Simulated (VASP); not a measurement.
# Al6N5 (a cell with a defect) in VASP: notebook

The runs below take Al6N5 (a cell with a defect) through single point, with PBE.

Everything below comes from runs of VASP 6.6.1. Logs are shortened: lines on timing, memory, paths and dates and some standing lists are left out, and cuts for length are marked.

## Step 1: The cell of the first run

The cell holds a defect, 11 atoms: a = 5.340 Å, b = 5.340 Å, c = 5.340 Å, α = 65.01°, β = 65.01°, γ = 65.01°.

## Step 2: Single point, PBE

Input file INCAR:

```
ALGO = Normal
EDIFF = 1E-7
ENCUT = 520
GGA = PE
ISIF = 2
ISMEAR = 0
LASPH = True
LCHARG = True
LELF = True
LREAL = False
LVHAR = True
LWAVE = False
NBANDS = 32
NELECT = 40.0
NELM = 100
PREC = Accurate
SIGMA = 0.05
```

Input file KPOINTS:

```
k-points
0
Gamma
  6 6 6
```

Input file POSCAR:

```
Al6N5
1.0
    1.6567491603      2.8695737211     -4.1874629538
    1.6567491603     -2.8695737211     -4.1874629538
   -3.3134983206      0.0000000000     -4.1874629538
Al N
6 5
Direct
    0.7500000000      0.0833333333      0.4166666667
    0.4166666667      0.7500000000      0.0833333333
    0.0833333333      0.4166666667      0.7500000000
    0.9166666667      0.5833333333      0.2500000000
    0.5833333333      0.2500000000      0.9166666667
    0.2500000000      0.9166666667      0.5833333333
    0.5833333333      0.9166666667      0.2500000000
    0.2500000000      0.5833333333      0.9166666667
    0.7500000000      0.4166666667      0.0833333333
    0.3803949875      0.0437068208      0.7070186541
    0.0833333333      0.7500000000      0.4166666667
```

Potentials or basis: VASP PAW PBE potentials, release 64 (Al, N).

Started as:

```
$ cat potpaw_PBE.64/Al/POTCAR potpaw_PBE.64/N/POTCAR > POTCAR
$ mpirun -np 1 vasp_std > vasp.out
```

OUTCAR:

```text
EDIFF = 1E-7
   ENCUT = 520
   GGA = PE
   ISIF = 2
   ISMEAR = 0
   LASPH = True
   LREAL = False
   NELECT = 40.0
   NELM = 100
   PREC = Accurate

 ion  position               nearest neighbor table
   1  0.750  0.083  0.417-  11 1.91   9 1.91  10 1.96   7 2.09   6 2.84   6 2.84   5 2.84   5 2.84
                             4 2.84   4 2.84   2 3.31   3 3.31   3 3.31   2 3.31   2 3.31   3 3.31
   2  0.417  0.750  0.083-   9 1.91  11 1.91  10 1.99   8 2.09   7 2.09   5 2.84   5 2.84   6 2.84
                             6 2.84   4 2.84   4 2.84   1 3.31   3 3.31   3 3.31   1 3.31   1 3.31
   3  0.083  0.417  0.750-   9 1.91  11 1.91  10 1.99   8 2.09   4 2.84   4 2.84   6 2.84   5 2.84
                             6 2.84   5 2.84   2 3.31   1 3.31   1 3.31   2 3.31   2 3.31   1 3.31
   4  0.917  0.583  0.250-   8 1.91   7 1.91   9 2.09  11 2.09   3 2.84   3 2.84   2 2.84   1 2.84
                             1 2.84   2 2.84   6 3.31   5 3.31   6 3.31   5 3.31   5 3.31   6 3.31
   5  0.583  0.250  0.917-   7 1.91   8 1.91   9 2.09   2 2.84   2 2.84   1 2.84   1 2.84   3 2.84
                             3 2.84   6 3.31   4 3.31   4 3.31   6 3.31   6 3.31   4 3.31
   6  0.250  0.917  0.583-  10 1.60   7 1.91   8 1.91  11 2.09   1 2.84   1 2.84   2 2.84   2 2.84
                             3 2.84   3 2.84   5 3.31   4 3.31   4 3.31   5 3.31   5 3.31   4 3.31
   7  0.583  0.917  0.250-   5 1.91   6 1.91   4 1.91   2 2.09   1 2.09
   8  0.250  0.583  0.917-   4 1.91   5 1.91   6 1.91   3 2.09   2 2.09
   9  0.750  0.417  0.083-   3 1.91   2 1.91   1 1.91   4 2.09   5 2.09
  10  0.380  0.044  0.707-   6 1.60   1 1.96   2 1.99   3 1.99
  11  0.083  0.750  0.417-   3 1.91   1 1.91   2 1.91   4 2.09   6 2.09

  LATTYP: Found a trigonal (rhomboedric) cell.
 ALAT       =     5.3398611509
 COS(alpha) =     0.4224297173

  Lattice vectors:

 A1 = (   1.6567491603,   2.8695737211,  -4.1874629538)
 A2 = (   1.6567491603,  -2.8695737211,  -4.1874629538)
 A3 = (  -3.3134983206,   0.0000000000,  -4.1874629538)

Analysis of symmetry for initial positions (statically):
=====================================================================
 Subroutine PRICEL returns:
 Original cell was already a primitive cell.

 Routine SETGRP: Setting up the symmetry group for a
 trigonal (rhombohedral) supercell.

 Subroutine GETGRP returns: Found  1 space group operations
 (whereof  1 operations were pure point group operations)
 out of a pool of 12 trial point group operations.

The static configuration has the point symmetry C_1 .

Analysis of symmetry for dynamics (positions and initial velocities):
=====================================================================
 Subroutine PRICEL returns:
 Original cell was already a primitive cell.

 Routine SETGRP: Setting up the symmetry group for a
 trigonal (rhombohedral) supercell.

 Subroutine GETGRP returns: Found  1 space group operations
 (whereof  1 operations were pure point group operations)
 out of a pool of 12 trial point group operations.

The dynamic configuration has the point symmetry C_1 .

 Subroutine INISYM returns: Found  1 space group operations
 (whereof  1 operations are pure point group operations),
 and found     1 'primitive' translations

----------------------------------------------------------------------------------------

                                     Primitive cell

  volume of cell :     119.4473

  direct lattice vectors                    reciprocal lattice vectors
     1.656749160  2.869573721 -4.187462954     0.100598612  0.174241908 -0.079602694
     1.656749160 -2.869573721 -4.187462954     0.100598612 -0.174241908 -0.079602694
    -3.313498321  0.000000000 -4.187462954    -0.201197225  0.000000000 -0.079602694

  length of vectors
     5.339861151  5.339861151  5.339861151     0.216372161  0.216372161  0.216372161

  position of ions in fractional coordinates (direct lattice)
     0.750000000  0.083333333  0.416666667
     0.416666667  0.750000000  0.083333333
     0.083333333  0.416666667  0.750000000
     0.916666667  0.583333333  0.250000000
     0.583333333  0.250000000  0.916666667
     0.250000000  0.916666667  0.583333333
     0.583333333  0.916666667  0.250000000
     0.250000000  0.583333333  0.916666667
     0.750000000  0.416666667  0.083333333
     0.380394987  0.043706821  0.707018654
     0.083333333  0.750000000  0.416666667

  ion indices of the primitive-cell ions
   primitive index   ion index
                 1           1
                 2           2
                 3           3
                 4           4
                 5           5
                 6           6
                 7           7
                 8           8
                 9           9
                10          10
                11          11

----------------------------------------------------------------------------------------

 KPOINTS: k-points

Automatic generation of k-mesh.
[... 44 lines left out ...]
   ICHARG =      2    charge: 1-file 2-atom 10-const
   ISPIN  =      1    spin polarized calculation?
   LNONCOLLINEAR =      F non collinear calculations
   LSORBIT =      F    spin-orbit coupling
   LASPH  =      T    aspherical Exc in radial PAW
   ENCUT  =  520.0 eV  38.22 Ry    6.18 a.u.   9.93  9.93  9.93*2*pi/ulx,y,z
   NELM   =    100;   NELMIN=  2; NELMDL= -5     # of ELM steps
   EDIFF  = 0.1E-06   stopping-criterion for ELM
   LREAL  =      F    real-space projection
   EDIFFG = 0.1E-05   stopping-criterion for IOM
   NSW    =      0    number of steps for IOM
   IBRION =     -1    ionic relax: 0-MD 1-quasi-New 2-CG
   NFREE  =      0    steps in history (QN), initial steepest desc. (CG)
   ISIF   =      2    stress and relaxation
   ISYM   =      2    0-nonsym 1-usesym 2-fastsym
   POTIM  = 0.5000    time-step for ionic-motion
   TEBEG  =    0.0;   TEEND  =   0.0 temperature during run
   PSTRESS=    0.0 pullay stress
   NELECT =      40.0000    total number of electrons
   NUPDOWN=      -1.0000    fix difference up-down
   EMIN   =  10.00;   EMAX   =-10.00  energy-range for DOS
   EFERMI =   0.00;   METHOD = LEGACY
   ISMEAR =     0;   SIGMA  =   0.05  broadening in eV -4-tet -1-fermi 0-gaus
   EFERMI_NEDOS =   21; number of points for ismear=-14 and -15
   IALGO  =     38    algorithm
   IMIX   =      4    mixing-type and parameters
     AMIX     =   0.40;   BMIX     =  1.00
     AMIX_MAG =   1.60;   BMIX_MAG =  1.00
  volume/ion in A,a.u.               =      10.86        73.28
  Fermi-wavevector in a.u.,A,eV,Ry     =   1.136849  2.148333 17.584512  1.292425
  Thomas-Fermi vector in A             =   2.273554
   LORBIT       =      0    0 simple, 1 ext, 2 COOP (PROOUT), +10 PAW based schemes
   GGA     = PE    functional components
   LHFCALC =     F    Hartree Fock is set to
   AEXX    =    0.0000 exact exchange contribution
   IVDW    =     0    specifies the selected vdW correction
   LEPSILON=     F    determine dielectric tensor
   LRPA    =     F    only Hartree local field effects (RPA)
 non-spin polarized calculation
 Gauss-broadening in eV      SIGMA  =   0.05
  energy-cutoff  :      520.00
  volume of cell :      119.45
 maximum number of plane-waves:      3244
   NGX = 19   NGY = 19   NGZ = 19

 number of electron      39.9999998 magnetization

 Free energy of the ion-electron system (eV)
  ---------------------------------------------------
  ext. energy  EPLUGINS =         0.00000000
  ---------------------------------------------------
  free energy    TOTEN  =       -95.88367241 eV

  energy without entropy =      -95.88016135  energy(sigma->0) =      -95.88191688

 E-fermi :   6.5530     XC(G=0): -10.5007

 val. band max:        6.5484768474   @ k =   0.0000  -0.3333   0.1667
 cond. band min:       6.5565014585   @ k =   0.1667  -0.0000  -0.1667
 fundamental gap:      0.0080246111
 Fermi energy:         6.5530347725

 k-point     1 :       0.0000    0.0000    0.0000
  band No.  band energies     occupation
      1      -8.9781      2.00000
      2      -6.9947      2.00000
      3      -6.7839      2.00000
      4      -6.4756      2.00000
      5      -5.8482      2.00000
      6       0.9941      2.00000
[... 829 lines left out ...]
     31      15.6732      0.00000
     32      16.0563      0.00000

 [... further k-points ...]

------------------------ aborting loop because EDIFF is reached ----------------------------------------

  FORCE on cell =-STRESS in cart. coord.  units (eV):
  Direction    XX          YY          ZZ          XY          YZ          ZX
  --------------------------------------------------------------------------------------
  -------------------------------------------------------------------------------------
  Total      -29.8111934    -32.1443744    -20.4315190      0.6497144     -0.0611730     -1.2008906
  in kB     -399.8651644   -431.1607178   -274.0531913      8.7147861     -0.8205288    -16.1078526
  external PRESSURE =    -368.3596912 kB  Pullay stress =       0.0000000 kB

 VOLUME and BASIS-vectors are now :
 -----------------------------------------------------------------------------
  energy-cutoff  :      520.00
  volume of cell :      119.45
      direct lattice vectors                 reciprocal lattice vectors
     1.656749160  2.869573721 -4.187462954     0.100598612  0.174241908 -0.079602694
     1.656749160 -2.869573721 -4.187462954     0.100598612 -0.174241908 -0.079602694
    -3.313498321  0.000000000 -4.187462954    -0.201197225  0.000000000 -0.079602694

 POSITION                                       TOTAL-FORCE (eV/Angst)
 -----------------------------------------------------------------------------------
     -0.00000      1.91305     -5.23433         0.011414     -0.086235      2.988511
      1.65675     -0.95652     -5.23433         0.158761     -0.272419      0.348251
     -1.65675     -0.95652     -5.23433         0.003952      0.477340     -2.297410
      1.65675      0.95652     -7.32806         1.882185     -1.157063     -0.052850
     -1.65675      0.95652     -7.32806        -1.839802     -1.058217     -0.898691
      0.00000     -1.91305     -7.32806        -0.181133      2.157012      8.083656
      1.65675     -0.95652     -7.32806         1.590950      0.269022      1.586465
     -1.65675     -0.95652     -7.32806        -0.853444      1.226917      1.170483
      1.65675      0.95652     -5.23433         0.066943      0.710588     -0.008239
     -1.64007      0.96615     -4.73653        -0.085135     -1.814492    -11.024548
     -0.00000     -1.91305     -5.23433        -0.754692     -0.452454      0.104371
 -----------------------------------------------------------------------------------
    total drift:                                0.000064      0.000146      0.000322

  FREE ENERGIE OF THE ION-ELECTRON SYSTEM (eV)
  ---------------------------------------------------
  free  energy   TOTEN  =       -95.8836724109 eV

  energy  without entropy=      -95.8801613489  energy(sigma->0) =      -95.88191688
```

It took 4 min on 1 thread of AMD EPYC 9R45 (Zen 5), shared host; peak memory 0.41 GiB.

Results:

| Property | Result |
| --- | --- |
| Free energy | -95.8837 eV |
| Largest force | 11.173 eV/Å |

Forces on the atoms (eV/Å):
```
Al    0.011  -0.086   2.989
Al    0.159  -0.272   0.348
Al    0.004   0.477  -2.297
Al    1.882  -1.157  -0.053
Al   -1.840  -1.058  -0.899
Al   -0.181   2.157   8.084
N     1.591   0.269   1.586
N    -0.853   1.227   1.170
N     0.067   0.711  -0.008
N    -0.085  -1.814 -11.025
N    -0.755  -0.452   0.104
```

Levels at points of the mesh, in eV from the Fermi level:
```tsv
k point	band 18	band 19	band 20	band 21	band 22	band 23
(0.00, 0.00, 0.00)	-0.71	-0.41	0.08	0.31	3.56	4.34
(0.50, 0.00, 0.00)	-0.90	-0.57	-0.45	0.17	2.95	4.24
(0.00, 0.50, 0.00)	-1.02	-0.38	-0.27	0.10	3.05	4.17
(0.00, 0.00, 0.50)	-1.13	-0.56	-0.14	0.38	2.99	4.22
(0.50, 0.50, 0.00)	-1.26	-0.54	-0.36	0.08	3.41	4.15
(0.50, 0.00, 0.50)	-1.25	-0.51	-0.24	0.07	3.33	4.03
(0.00, 0.50, 0.50)	-1.02	-0.64	-0.15	0.07	3.68	3.88
(0.50, 0.50, 0.50)	-1.64	-1.38	-0.98	0.91	3.32	3.62
```

Caveat: the cell carries a net charge on a neutralising background, which shifts energy and pressure; the cell differs from its parent crystal (atoms taken out, atom 10 moved -0.125 of the way to it and +0.350 Å across, host rigid); the cell is charged against a uniform background, so pressure and absolute levels hang on convention.

## Step 3: Single point, PBE

Input file INCAR:

```
SYSTEM = Al6N5
PREC = Accurate ; ENCUT = 520
EDIFF = 1E-7 ; ISMEAR = 0
SIGMA = 0.05 ; LREAL = .False.
LASPH = .True. ; NELM = 60
ALGO = Fast ; ISIF = 2
LWAVE = .False. ; LCHARG = .True.
GGA = PE ; LELF = .True.
LVHAR = .True. ; NELECT = 40.0
NBANDS = 32
```

Input file KPOINTS:

```
Automatic mesh
0
Gamma
  6 6 6
  0 0 0
```

POSCAR: that of step 2 with these lines changed.

```diff
@@ -17,3 +17,3 @@
     0.7500000000      0.4166666667      0.0833333333
-    0.3803949875      0.0437068208      0.7070186541
+    0.4398241855      0.1323564355      0.8248886855
     0.0833333333      0.7500000000      0.4166666667
```

Potentials or basis: VASP PAW PBE potentials, release 64 (Al, N).

Started as:

```
$ cat potpaw_PBE.64/Al/POTCAR potpaw_PBE.64/N/POTCAR > POTCAR
$ mpirun -np 1 vasp_std > vasp.out
```

Run time: 5.4 min. Hardware: 1 thread of Oxide Virtual Turin-like, shared host; peak memory 0.42 GiB.

The run converged. Its results:

* Free energy: -93.8832 eV
* Largest force: 18.766 eV/Å

Forces in eV/Å, atoms in the order of the input:
```
Al   -0.456  -0.294   1.971
Al   -0.078   0.090  -0.220
Al   -0.105  -0.178  -2.730
Al    1.811  -0.911   0.075
Al   -0.560  -0.175 -15.379
Al   -0.080   1.838   1.241
N    -1.876   0.329  -1.696
N     0.761  -1.862  -1.827
N    -0.107   0.729  -0.178
N     1.394   0.858  18.694
N    -0.703  -0.424   0.047
```

Levels at points of the mesh, in eV from the Fermi level:
```csv
k point,band 18,band 19,band 20,band 21,band 22,band 23
"(0.00, 0.00, 0.00)",-0.72,-0.42,0.13,0.29,3.37,4.33
"(0.50, 0.00, 0.00)",-0.91,-0.60,-0.43,0.17,2.83,4.24
"(0.00, 0.50, 0.00)",-1.17,-0.63,-0.09,0.54,2.89,3.87
"(0.00, 0.00, 0.50)",-1.04,-0.33,-0.27,0.11,3.03,3.88
"(0.50, 0.50, 0.00)",-1.24,-0.48,-0.31,-0.05,3.30,3.92
"(0.50, 0.00, 0.50)",-1.18,-0.58,-0.47,0.17,3.36,4.20
"(0.00, 0.50, 0.50)",-0.92,-0.67,-0.16,0.20,3.61,3.79
"(0.50, 0.50, 0.50)",-1.63,-1.37,-0.82,0.78,3.25,3.57
```

Caveat: the cell carries a net charge on a neutralising background, which shifts energy and pressure; the cell differs from its parent crystal (atoms taken out, atom 10 moved 0.125 of the way to it and -0.525 Å across, host rigid); the cell is charged against a uniform background, so pressure and absolute levels hang on convention.

## Step 4: Single point, PBE

Input file INCAR:

```
SYSTEM = Al6N5
  ALGO = Fast
  EDIFF = 1E-6
  ENCUT = 520
  GGA = PE
  ISIF = 2
  ISMEAR = 0
  LASPH = .True.
  LCHARG = .False.
  LREAL = .False.
  LWAVE = .False.
  NBANDS = 32
  NELECT = 40.0
  NELM = 60
  PREC = Accurate
  SIGMA = 0.05
```

Input file KPOINTS:

```
k-points
0
Gamma
  6 6 6
  0 0 0
```

POSCAR: that of step 3 with these lines changed.

```diff
@@ -17,3 +17,3 @@
     0.7500000000      0.4166666667      0.0833333333
-    0.4398241855      0.1323564355      0.8248886855
+    0.4922808271      0.0947700771      0.6972593270
     0.0833333333      0.7500000000      0.4166666667
```

Started as:

```
$ cat potpaw_PBE.64/Al/POTCAR potpaw_PBE.64/N/POTCAR > POTCAR
$ mpirun -np 1 vasp_std > vasp.out
```

Wall time 5.2 min (1 thread of Oxide Virtual Turin-like, shared host); peak memory 0.41 GiB.

The run converged. Its results:

* Free energy: -96.1206 eV
* Largest force: 12.392 eV/Å

Forces in eV/Å, atoms in the order of the input:
```
Al    8.435   4.873   3.643
Al    0.884   0.145  -0.205
Al    0.591   0.555  -2.998
Al    2.014  -1.203  -0.011
Al   -1.724  -0.847  -0.134
Al    0.260   2.498   0.295
N    -0.227  -0.148   0.692
N     0.174  -0.331  -0.587
N     0.352   1.223   0.005
N   -10.533  -6.492  -0.682
N    -0.226  -0.272  -0.018
```

Levels at points of the mesh, in eV from the Fermi level:
| k point | band 18 | band 19 | band 20 | band 21 | band 22 | band 23 |
| --- | --- | --- | --- | --- | --- | --- |
| (0.00, 0.00, 0.00) | -0.54 | -0.40 | -0.03 | 0.34 | 3.77 | 4.36 |
| (0.50, 0.00, 0.00) | -1.04 | -0.58 | -0.20 | 0.22 | 3.10 | 3.94 |
| (0.00, 0.50, 0.00) | -0.97 | -0.36 | -0.21 | 0.05 | 3.06 | 4.42 |
| (0.00, 0.00, 0.50) | -1.03 | -0.67 | -0.19 | 0.23 | 3.14 | 4.28 |
| (0.50, 0.50, 0.00) | -1.32 | -0.50 | -0.16 | 0.32 | 3.44 | 3.97 |
| (0.50, 0.00, 0.50) | -1.45 | -0.67 | -0.26 | 0.19 | 3.41 | 4.04 |
| (0.00, 0.50, 0.50) | -1.32 | -0.73 | -0.15 | 0.03 | 3.69 | 3.85 |
| (0.50, 0.50, 0.50) | -1.53 | -1.42 | -1.18 | 1.07 | 3.34 | 3.75 |

Caveat: the cell carries a net charge on a neutralising background, which shifts energy and pressure; the cell differs from its parent crystal (atoms taken out, atom 10 moved 0.125 of the way to it and +0.175 Å across, host rigid); the cell is charged against a uniform background, so pressure and absolute levels hang on convention.

## Step 5: Single point, PBE

Input file INCAR:

```
SYSTEM = Al6N5
PREC = Accurate
ENCUT = 520
EDIFF = 1E-6
ISMEAR = 0
SIGMA = 0.05
LREAL = .FALSE.
LASPH = .TRUE.
NELM = 100
ALGO = Fast
ISIF = 2
LWAVE = .FALSE.
LCHARG = .FALSE.
GGA = PE
NBANDS = 32
NELECT = 40.0
```

Input file KPOINTS:

```
Automatic mesh
0
G
  6 6 6
  0 0 0
```

POSCAR: that of step 4 with these lines changed.

```diff
@@ -17,3 +17,3 @@
     0.7500000000      0.4166666667      0.0833333333
-    0.4922808271      0.0947700771      0.6972593270
+    0.5416666667      0.1250000000      0.7083333333
     0.0833333333      0.7500000000      0.4166666667
```

Started as:

```
$ cat potpaw_PBE.64/Al/POTCAR potpaw_PBE.64/N/POTCAR > POTCAR
$ mpirun -np 1 vasp_std > vasp.out
```

Run time: 5.7 min. Hardware: 1 thread of Oxide Virtual Turin-like, shared host; peak memory 0.41 GiB.

The run converged. Its results:

| Quantity | Value |
| --- | --- |
| Free energy | -94.6148 eV |
| Largest force | 12.301 eV/Å |

Forces on the atoms (eV/Å):
```
Al   9.104  5.259  6.385
Al   0.617  0.443 -0.630
Al   0.733  0.220 -3.361
Al   1.977 -1.303  0.025
Al  -3.115 -1.476 -5.515
Al   0.135  2.465  1.361
N   -1.240 -0.407 -0.182
N    0.336 -1.068 -1.218
N    0.569  1.353 -0.016
N   -9.026 -5.438  3.061
N   -0.090 -0.048  0.091
```

Levels at points of the mesh, in eV from the Fermi level:
| k point | band 17 | band 18 | band 19 | band 20 | band 21 | band 22 | band 23 | band 24 |
| --- | --- | --- | --- | --- | --- | --- | --- | --- |
| (0.00, 0.00, 0.00) | -1.13 | -0.82 | -0.37 | 0.06 | 0.22 | 3.44 | 4.37 | 5.19 |
| (0.50, 0.00, 0.00) | -1.43 | -0.75 | -0.66 | -0.46 | 0.34 | 2.75 | 3.87 | 5.12 |
| (0.00, 0.50, 0.00) | -1.13 | -0.98 | -0.49 | -0.21 | 0.08 | 3.07 | 4.34 | 4.96 |
| (0.00, 0.00, 0.50) | -1.62 | -0.91 | -0.70 | -0.17 | 0.11 | 3.02 | 4.35 | 4.98 |
| (0.50, 0.50, 0.00) | -1.51 | -1.12 | -0.51 | -0.14 | 0.56 | 2.76 | 4.20 | 4.51 |
| (0.50, 0.00, 0.50) | -1.61 | -1.37 | -0.55 | -0.36 | 0.38 | 2.90 | 4.19 | 5.07 |
| (0.00, 0.50, 0.50) | -1.57 | -0.97 | -0.69 | -0.13 | -0.12 | 3.66 | 3.94 | 5.39 |
| (0.50, 0.50, 0.50) | -1.63 | -1.49 | -1.16 | -0.78 | 1.04 | 3.06 | 3.75 | 4.35 |

Caveat: the cell carries a net charge on a neutralising background, which shifts energy and pressure; the cell differs from its parent crystal (atoms taken out, atom 10 moved 0.250 of the way to it and +0.000 Å across, host rigid); the cell is charged against a uniform background, so pressure and absolute levels hang on convention.
